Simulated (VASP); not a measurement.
# Sb (Pm-3m) in VASP: single point with PBEsol

Aim: the single point of Sb with PBEsol.

Program: VASP 6.6.1. These are calculated values, not measurements. Logs are shortened: lines on timing, memory, paths and dates and some standing lists are left out, and cuts for length are marked.

**1. The cell of the first run**

The structure is cubic, space group Pm-3m (No. 221). Conventional cell: a = 2.978 Å, b = 2.978 Å, c = 2.978 Å, α = 90.00°, β = 90.00°, γ = 90.00°. Within 3.9 Å of Sb (site symmetry m-3m) lie 6 Sb at 2.98 Å.

This isn't the form of Sb at room conditions, which is rhombohedral.

**2. Single point, PBEsol (26.40 Å³/atom)**

The input, POSCAR:

```
Sb
1.0
    2.9776475891      0.0000000000      0.0000000000
    0.0000000000      2.9776475891      0.0000000000
    0.0000000000      0.0000000000      2.9776475891
Sb
1
Direct
    0.0000000000      0.0000000000      0.0000000000
```

The input, INCAR.step1:

```
PREC = Accurate
ENCUT = 400
EDIFF = 1E-6
ISMEAR = -1
SIGMA = 0.05
LREAL = False
LASPH = True
NELM = 120
ALGO = Normal
ISIF = 2
LWAVE = False
LCHARG = True
GGA = PS
NBANDS = 8
GGA_COMPAT = False
NEDOS = 2001
LORBIT = 11
```

The input, KPOINTS.step1:

```
Automatic mesh
0
Gamma
  14 14 14
```

The input, INCAR.step2:

```
PREC = Accurate
ENCUT = 400
EDIFF = 1E-6
ISMEAR = -5
SIGMA = 0.05
LREAL = False
LASPH = True
NELM = 120
ALGO = Normal
ISIF = 2
LWAVE = False
LCHARG = False
GGA = PS
LORBIT = 11
NEDOS = 1001
ICHARG = 11
GGA_COMPAT = False
```

The input, KPOINTS.step2:

```
Automatic mesh
0
Gamma
  21 21 21
```

Potentials or basis: VASP PAW PBE potentials, release 64 (Sb).

Launch:

```sh
$ cat potpaw_PBE.64/Sb/POTCAR > POTCAR
$ cp INCAR.step1 INCAR
$ cp KPOINTS.step1 KPOINTS
$ mpirun -np 1 vasp_std > vasp.out
$ cp INCAR.step2 INCAR
$ cp KPOINTS.step2 KPOINTS
$ mpirun -np 1 vasp_std > vasp.out
```

OUTCAR:

```text
PREC = Accurate
   ENCUT = 400
   EDIFF = 1E-6
   ISMEAR = -5
   LREAL = False
   LASPH = True
   NELM = 120
   ISIF = 2
   GGA = PS
   LORBIT = 11
   ICHARG = 11

 ion  position               nearest neighbor table
   1  0.000  0.000  0.000-

  LATTYP: Found a simple cubic cell.
 ALAT       =     2.9776475891

  Lattice vectors:

 A1 = (   2.9776475891,   0.0000000000,   0.0000000000)
 A2 = (   0.0000000000,   2.9776475891,   0.0000000000)
 A3 = (   0.0000000000,   0.0000000000,   2.9776475891)

Analysis of symmetry for initial positions (statically):
=====================================================================
 Subroutine PRICEL returns:
 Original cell was already a primitive cell.

 Routine SETGRP: Setting up the symmetry group for a
 simple cubic supercell.

 Subroutine GETGRP returns: Found 48 space group operations
 (whereof 48 operations were pure point group operations)
 out of a pool of 48 trial point group operations.

The static configuration has the point symmetry O_h .

Analysis of symmetry for dynamics (positions and initial velocities):
=====================================================================
 Subroutine PRICEL returns:
 Original cell was already a primitive cell.

 Routine SETGRP: Setting up the symmetry group for a
 simple cubic supercell.

 Subroutine GETGRP returns: Found 48 space group operations
 (whereof 48 operations were pure point group operations)
 out of a pool of 48 trial point group operations.

The dynamic configuration has the point symmetry O_h .

 Subroutine INISYM returns: Found 48 space group operations
 (whereof 48 operations are pure point group operations),
 and found     1 'primitive' translations

----------------------------------------------------------------------------------------

                                     Primitive cell

  volume of cell :      26.4010

  direct lattice vectors                    reciprocal lattice vectors
     2.977647589  0.000000000  0.000000000     0.335835578  0.000000000  0.000000000
     0.000000000  2.977647589  0.000000000     0.000000000  0.335835578  0.000000000
     0.000000000  0.000000000  2.977647589     0.000000000  0.000000000  0.335835578

  length of vectors
     2.977647589  2.977647589  2.977647589     0.335835578  0.335835578  0.335835578

  position of ions in fractional coordinates (direct lattice)
     0.000000000  0.000000000  0.000000000

  ion indices of the primitive-cell ions
   primitive index   ion index
                 1           1

----------------------------------------------------------------------------------------

 KPOINTS: Automatic mesh

Automatic generation of k-mesh.
 Grid dimensions read from file:
 generate k-points for:   21   21   21

 Generating k-lattice:

  Cartesian coordinates                     Fractional coordinates (reciprocal lattice)
     0.015992170  0.000000000  0.000000000     0.047619048  0.000000000  0.000000000
     0.000000000  0.015992170  0.000000000     0.000000000  0.047619048  0.000000000
     0.000000000  0.000000000  0.015992170     0.000000000  0.000000000  0.047619048

  Length of vectors
     0.015992170  0.015992170  0.015992170

  Shift w.r.t. Gamma in fractional coordinates (k-lattice)
     0.000000000  0.000000000  0.000000000

 TETIRR: Found   4601 inequivalent tetrahedra from    55566

 Subroutine IBZKPT returns following result:
 ===========================================

 Found    286 irreducible k-points:

 Following reciprocal coordinates:
            Coordinates               Weight
  0.000000  0.000000  0.000000      1.000000
  0.047619  0.000000  0.000000      6.000000
  0.095238  0.000000  0.000000      6.000000
  0.142857  0.000000  0.000000      6.000000
  0.190476  0.000000  0.000000      6.000000
  0.238095  0.000000  0.000000      6.000000
[... 16 lines left out ...]
  0.142857  0.095238  0.000000     24.000000
  0.190476  0.095238  0.000000     24.000000
 [... further k-points ...]
   k-points           NKPTS =    286   k-points in BZ     NKDIM =    286   number of bands    NBANDS=      6
   number of dos      NEDOS =   1001   number of ions     NIONS =      1
   total plane-waves  NPLWV =   8000
   dimension x,y,z NGX =    20 NGY =   20 NGZ =   20
   dimension x,y,z NGXF=    40 NGYF=   40 NGZF=   40
   ions per type =               1
   NGX,Y,Z   is equivalent  to a cutoff of  11.17, 11.17, 11.17 a.u.
   NGXF,Y,Z  is equivalent  to a cutoff of  22.33, 22.33, 22.33 a.u.
 SYSTEM =  unknown system
   PREC   = accura    normal or accurate (medium, high low for compatibility)
   ISTART =      0    job   : 0-new  1-cont  2-samecut
   ICHARG =     11    charge: 1-file 2-atom 10-const
   ISPIN  =      1    spin polarized calculation?
   LNONCOLLINEAR =      F non collinear calculations
   LSORBIT =      F    spin-orbit coupling
   LASPH  =      T    aspherical Exc in radial PAW
   ENCUT  =  400.0 eV  29.40 Ry    5.42 a.u.   4.86  4.86  4.86*2*pi/ulx,y,z
   NELM   =    120;   NELMIN=  2; NELMDL=  0     # of ELM steps
   EDIFF  = 0.1E-05   stopping-criterion for ELM
   LREAL  =      F    real-space projection
   EDIFFG = 0.1E-04   stopping-criterion for IOM
   NSW    =      0    number of steps for IOM
   IBRION =     -1    ionic relax: 0-MD 1-quasi-New 2-CG
   NFREE  =      0    steps in history (QN), initial steepest desc. (CG)
   ISIF   =      2    stress and relaxation
   ISYM   =      2    0-nonsym 1-usesym 2-fastsym
   POTIM  = 0.5000    time-step for ionic-motion
   TEBEG  =    0.0;   TEEND  =   0.0 temperature during run
   PSTRESS=    0.0 pullay stress
   NELECT =       5.0000    total number of electrons
   NUPDOWN=      -1.0000    fix difference up-down
   EMIN   =  10.00;   EMAX   =-10.00  energy-range for DOS
   EFERMI =   0.00;   METHOD = LEGACY
   ISMEAR =    -5;   SIGMA  =   0.05  broadening in eV -4-tet -1-fermi 0-gaus
   EFERMI_NEDOS =   21; number of points for ismear=-14 and -15
   IALGO  =     38    algorithm
   IMIX   =      4    mixing-type and parameters
     AMIX     =   0.40;   BMIX     =  1.00
     AMIX_MAG =   1.60;   BMIX_MAG =  1.00
  volume/ion in A,a.u.               =      26.40       178.16
  Fermi-wavevector in a.u.,A,eV,Ry     =   0.940138  1.776603 12.025634  0.883859
  Thomas-Fermi vector in A             =   2.067520
   LORBIT       =     11    0 simple, 1 ext, 2 COOP (PROOUT), +10 PAW based schemes
   GGA     = PS    functional components
   LHFCALC =     F    Hartree Fock is set to
   AEXX    =    0.0000 exact exchange contribution
   IVDW    =     0    specifies the selected vdW correction
   LEPSILON=     F    determine dielectric tensor
   LRPA    =     F    only Hartree local field effects (RPA)
 non-spin polarized calculation
 Fermi weights with tetrahedron method with Bloechl corrections
  energy-cutoff  :      400.00
  volume of cell :       26.40
 maximum number of plane-waves:       493
 NGX is ok and might be reduce to    20

 number of electron       5.0000001 magnetization

 Free energy of the ion-electron system (eV)
  ---------------------------------------------------
  ext. energy  EPLUGINS =         0.00000000
  ---------------------------------------------------
  free energy    TOTEN  =        -4.49047015 eV

  energy without entropy =       -4.49047015  energy(sigma->0) =       -4.49047015

 E-fermi :   8.6257     XC(G=0): -10.2762

 val. band max:        8.7423479219   @ k =   0.1905   0.1905   0.1905
 cond. band min:       8.4942852128   @ k =   0.3333   0.3333   0.3333
 fundamental gap:     -0.2480627090
 Fermi energy:         8.6256740302

 k-point     1 :       0.0000    0.0000    0.0000
  band No.  band energies     occupation
      1      -4.7987      2.00000
      2      12.1817      0.00000
      3      12.1817      0.00000
      4      12.1817      0.00000
      5      15.6995      0.00000
      6      15.6995      0.00000

 k-point     2 :       0.0476    0.0000    0.0000
  band No.  band energies     occupation
      1      -4.7615      2.00000
      2      11.6308      0.00000
      3      12.2201      0.00000
      4      12.2201      0.00000
      5      15.7270      0.00000
      6      16.0955      0.00000

 k-point     3 :       0.0952    0.0000    0.0000
  band No.  band energies     occupation
      1      -4.6498      2.00000
      2      10.4772      0.00000
      3      12.3341      0.00000
      4      12.3341      0.00000
      5      15.8096      0.00000
      6      16.6323      0.00000

 k-point     4 :       0.1429    0.0000    0.0000
  band No.  band energies     occupation
      1      -4.4647      2.00000
      2       9.1729      0.15426
      3      12.5201      0.00000
      4      12.5201      0.00000
      5      15.9469      0.00000
      6      16.9563      0.00000

 k-point     5 :       0.1905    0.0000    0.0000
  band No.  band energies     occupation
      1      -4.2082      2.00000
      2       7.8609      1.99197
      3      12.7721      0.00000
      4      12.7721      0.00000
      5      16.1383      0.00000
      6      17.2238      0.00000

 k-point     6 :       0.2381    0.0000    0.0000
  band No.  band energies     occupation
      1      -3.8839      2.00000
      2       6.5946      2.00000
      3      13.0802      0.00000
      4      13.0802      0.00000
      5      16.3825      0.00000
      6      17.5111      0.00000

 k-point     7 :       0.2857    0.0000    0.0000
  band No.  band energies     occupation
      1      -3.4989      2.00000
      2       5.4040      2.00000
      3      13.4295      0.00000
      4      13.4295      0.00000
      5      16.6768      0.00000
      6      17.8403      0.00000

 k-point     8 :       0.3333    0.0000    0.0000
  band No.  band energies     occupation
      1      -3.0667      2.00000
      2       4.3158      2.00000
      3      13.7974      0.00000
      4      13.7974      0.00000
      5      17.0152      0.00000
      6      18.2169      0.00000
[... 91 lines left out ...]
 k-point    19 :       0.3810    0.0476    0.0000
  band No.  band energies     occupation
      1      -2.5776      2.00000
      2       3.4021      2.00000
      3      13.6226      0.00000
      4      14.1899      0.00000
      5      17.6707      0.00000
      6      18.6604      0.00000

 k-point    20 :       0.4286    0.0476    0.0000
  band No.  band energies     occupation
      1      -2.1642      2.00000
      2       2.6537      2.00000
      3      13.9310      0.00000
      4      14.4793      0.00000
      5      18.0381      0.00000
      6      18.7296      0.00000

 k-point    21 :       0.4762    0.0476    0.0000
  band No.  band energies     occupation
      1      -1.8962      2.00000
      2       2.2174      2.00000
      3      14.1136      0.00000
      4      14.6465      0.00000
      5      18.3078      0.00000
      6      18.6629      0.00000

 k-point    22 :       0.0952    0.0952    0.0000
  band No.  band energies     occupation
      1      -4.5008      2.00000
      2      10.4908      0.00000
      3      10.7676      0.00000
      4      12.4867      0.00000
      5      16.2929      0.00000
      6      17.7478      0.00000

 k-point    23 :       0.1429    0.0952    0.0000
  band No.  band energies     occupation
      1      -4.3158      2.00000
      2       9.3058      0.04093
      3      10.8312      0.00000
      4      12.6732      0.00000
      5      16.4712      0.00000
      6      18.2897      0.00000

 k-point    24 :       0.1905    0.0952    0.0000
  band No.  band energies     occupation
      1      -4.0592      2.00000
      2       8.0006      1.91022
      3      11.0735      0.00000
      4      12.9258      0.00000
      5      16.6804      0.00000
      6      18.5706      0.00000

 [... further k-points ...]

------------------------ aborting loop because EDIFF is reached ----------------------------------------

  FORCE on cell =-STRESS in cart. coord.  units (eV):
  Direction    XX          YY          ZZ          XY          YZ          ZX
  --------------------------------------------------------------------------------------
  -------------------------------------------------------------------------------------
  Total        1.0587567      1.0587567      1.0587567     -0.0000000     -0.0000000      0.0000000
  in kB       64.2520322     64.2520322     64.2520322     -0.0000000     -0.0000000      0.0000000
  external PRESSURE =      64.2520322 kB  Pullay stress =       0.0000000 kB

 VOLUME and BASIS-vectors are now :
 -----------------------------------------------------------------------------
  energy-cutoff  :      400.00
  volume of cell :       26.40
      direct lattice vectors                 reciprocal lattice vectors
     2.977647589  0.000000000  0.000000000     0.335835578  0.000000000  0.000000000
     0.000000000  2.977647589  0.000000000     0.000000000  0.335835578  0.000000000
     0.000000000  0.000000000  2.977647589     0.000000000  0.000000000  0.335835578

 POSITION                                       TOTAL-FORCE (eV/Angst)
 -----------------------------------------------------------------------------------
      0.00000      0.00000      0.00000         0.000000      0.000000      0.000000
 -----------------------------------------------------------------------------------
    total drift:                               -0.000000     -0.000000      0.000000

  FREE ENERGIE OF THE ION-ELECTRON SYSTEM (eV)
  ---------------------------------------------------
  free  energy   TOTEN  =        -4.4904701457 eV

  energy  without entropy=       -4.4904701457  energy(sigma->0) =       -4.49047015

 total charge

# of ion       s       p       d       tot
------------------------------------------
    1        1.204   1.184   0.050   2.438
```

It took 37 s on 1 thread of Intel Xeon 8259CL, shared host; peak memory 0.15 GiB.

What came out:

* Valence electrons inside the program's atomic spheres: Sb 2.44

Caveat: the PAW data sets were made with another functional, which shifts forces and pressure a little; spin-orbit coupling is left out, which moves the levels of the heavy elements; an odd number of electrons without spin polarisation forces a metal; a magnetic or distorted state may lie lower.
